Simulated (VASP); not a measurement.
# Lu (Im-3m) in VASP: further runs, part 2 of 2

VASP 6.6.1.

**5. Single point, r2SCAN**

This run uses another cell than the first one, of 20.21 Å³/atom.

POSCAR reads:

```
Lu
1.0
   -1.7160025210      1.7160025210      1.7160025210
    1.7160025210     -1.7160025210      1.7160025210
    1.7160025210      1.7160025210     -1.7160025210
Lu
1
Direct
    0.0000000000      0.0000000000      0.0000000000
```

INCAR.step1 reads:

```
  PREC = Accurate
  ENCUT = 520
  ISMEAR = 1
  SIGMA = 0.05
  LREAL = F
  LASPH = T
  NELM = 60
  NBANDS = 18
  GGA = PE
  ALGO = Normal
  EDIFF = 1E-4
  LWAVE = T
  LCHARG = F
```

INCAR.step2 reads:

```
  PREC = Accurate
  ENCUT = 520
  EDIFF = 1E-6
  ISMEAR = 1
  SIGMA = 0.05
  LREAL = F
  LASPH = T
  NELM = 60
  ALGO = Normal
  ISIF = 2
  LWAVE = F
  LCHARG = F
  METAGGA = R2SCAN
  LMIXTAU = T
  NBANDS = 18
  ISTART = 1
```

KPOINTS reads:

```
Automatic mesh
0
Gamma
  8 8 8
```

Potentials or basis: VASP PAW PBE potentials, release 64 (Lu).

Started as:

```sh
> cat potpaw_PBE.64/Lu/POTCAR > POTCAR
> cp INCAR.step1 INCAR
> mpirun -np 1 vasp_std > vasp.out
> cp INCAR.step2 INCAR
> mpirun -np 1 vasp_std > vasp.out
```

OUTCAR:

```text
PREC = Accurate
   ENCUT = 520
   EDIFF = 1E-6
   ISMEAR = 1
   LREAL = F
   LASPH = T
   NELM = 60
   ISIF = 2
   METAGGA = R2SCAN
   ISTART = 1

 ion  position               nearest neighbor table
   1  0.000  0.000  0.000-

  LATTYP: Found a body centered cubic cell.
 ALAT       =     3.4320050420

  Lattice vectors:

 A1 = (  -1.7160025210,   1.7160025210,   1.7160025210)
 A2 = (   1.7160025210,  -1.7160025210,   1.7160025210)
[... 672 lines left out ...]
      6      -0.9985      2.00000
[... 10 lines left out ...]
     17      11.7307      0.00000
     18      19.1435      0.00000

 [... further k-points ...]

------------------------ aborting loop because EDIFF is reached ----------------------------------------

  FORCE on cell =-STRESS in cart. coord.  units (eV):
  Direction    XX          YY          ZZ          XY          YZ          ZX
  --------------------------------------------------------------------------------------
  -------------------------------------------------------------------------------------
  Total        3.9186671      3.9186671      3.9186671      0.0000000     -0.0000000     -0.0000000
  in kB      310.6241327    310.6241327    310.6241327      0.0000000     -0.0000000     -0.0000000
  external PRESSURE =     310.6241327 kB  Pullay stress =       0.0000000 kB

 VOLUME and BASIS-vectors are now :
 -----------------------------------------------------------------------------
  energy-cutoff  :      520.00
  volume of cell :       20.21
      direct lattice vectors                 reciprocal lattice vectors
    -1.716002521  1.716002521  1.716002521     0.000000000  0.291374863  0.291374863
     1.716002521 -1.716002521  1.716002521     0.291374863  0.000000000  0.291374863
     1.716002521  1.716002521 -1.716002521     0.291374863  0.291374863  0.000000000

 POSITION                                       TOTAL-FORCE (eV/Angst)
 -----------------------------------------------------------------------------------
      0.00000      0.00000      0.00000        -0.000000      0.000000      0.000000
 -----------------------------------------------------------------------------------
    total drift:                                0.000000      0.000000      0.000000

  FREE ENERGIE OF THE ION-ELECTRON SYSTEM (eV)
  ---------------------------------------------------
  free  energy   TOTEN  =       -37.2300502295 eV

  energy  without entropy=      -37.2291529353  energy(sigma->0) =      -37.22975113
```

Wall time 19 s (1 thread of Intel Xeon 8481C, shared host); peak memory 0.16 GiB.

What came out:

| Quantity | Value |
| --- | --- |
| Free energy | -37.2301 eV |
| Pressure | 31.1 GPa |
| Band gap on the k mesh | zero (an odd number of electrons rules out a gap without spin polarisation) |

Caveat: the cell stands under pressure; the PAW data sets were made with another functional, which shifts forces and pressure a little; spin-orbit coupling is left out, which moves the levels of the heavy elements.

**6. Single point, r2SCAN**

This run uses another cell than the first one, of 18.16 Å³/atom.

POSCAR reads:

```
Lu
1.0
   -1.6558015810      1.6558015810      1.6558015810
    1.6558015810     -1.6558015810      1.6558015810
    1.6558015810      1.6558015810     -1.6558015810
Lu
1
Direct
    0.0000000000      0.0000000000      0.0000000000
```

INCAR.step1 reads:

```
SYSTEM = Lu
  ALGO = Normal
  EDIFF = 1E-4
  ENCUT = 520
  GGA = PE
  ISMEAR = 1
  LASPH = .TRUE.
  LCHARG = .FALSE.
  LREAL = .FALSE.
  LWAVE = .TRUE.
  NBANDS = 18
  NELM = 60
  PREC = Accurate
  SIGMA = 0.05
```

INCAR.step2 reads:

```
SYSTEM = Lu
  ALGO = Normal
  EDIFF = 1E-7
  ENCUT = 520
  ISIF = 2
  ISMEAR = 1
  ISTART = 1
  LASPH = .TRUE.
  LCHARG = .FALSE.
  LMIXTAU = .TRUE.
  LREAL = .FALSE.
  LWAVE = .FALSE.
  METAGGA = R2SCAN
  NBANDS = 18
  NELM = 60
  PREC = Accurate
  SIGMA = 0.05
```

KPOINTS reads:

```
k-points
0
G
  8 8 8
  0 0 0
```

Potentials or basis: VASP PAW PBE potentials, release 64 (Lu).

Started as:

```sh
> cat potpaw_PBE.64/Lu/POTCAR > POTCAR
> cp INCAR.step1 INCAR
> mpirun -np 1 vasp_std > vasp.out
> cp INCAR.step2 INCAR
> mpirun -np 1 vasp_std > vasp.out
```

Wall time 32 s (1 thread of Intel Xeon 8481C, shared host); peak memory 0.16 GiB.

Results (log left out):

```
Free energy            : -36.7322 eV
Pressure               : 46.6 GPa
Band gap on the k mesh : zero (an odd number of electrons rules out a gap without spin polarisation)
```

Levels at points of the mesh, in eV from the Fermi level:
| k point | band 11 | band 12 | band 13 | band 14 | band 15 | band 16 |
| --- | --- | --- | --- | --- | --- | --- |
| (0.00, 0.00, 0.00) | -4.64 | -4.57 | 2.94 | 2.94 | 2.94 | 6.25 |
| (0.50, 0.00, 0.00) | -4.62 | -3.71 | -0.10 | 3.07 | 6.58 | 7.90 |
| (0.50, 0.50, 0.50) | -4.62 | -3.60 | -3.60 | 10.37 | 10.37 | 10.37 |

Caveat: the cell stands under pressure; the PAW data sets were made with another functional, which shifts forces and pressure a little; spin-orbit coupling is left out, which moves the levels of the heavy elements.

**7. The runs side by side**

| task | cell | cutoff (eV) | gap on the mesh (eV) | pressure (GPa) |
| --- | --- | --- | --- | --- |
| relaxation of cell and atoms | relaxed from a = 3.385 Å, angles 109.5°, 1 atom | 600 | none | 0.0 |
| single point | a = 3.111 Å, angles 109.5°, 1 atom | 520 | none | 15.3 |
| single point | a = 3.370 Å, angles 109.5°, 1 atom | 520 | none | 0.2 |
| single point | a = 2.972 Å, angles 109.5°, 1 atom | 520 | none | 31.1 |
| single point | a = 2.868 Å, angles 109.5°, 1 atom | 520 | none | 46.6 |

Alike in all rows: level r2SCAN; potentials or basis VASP PAW PBE potentials, release 64 (Lu); no spin polarisation; k mesh 8 × 8 × 8; smearing methfessel-paxton 0.05 eV.

Caveats: the PAW data sets were made with another functional, which shifts forces and pressure a little; spin-orbit coupling is left out, which moves the levels of the heavy elements; the cell stands under pressure (at least some runs).

Total energies depend on the potentials used, so only differences within one code and one set of settings carry meaning.
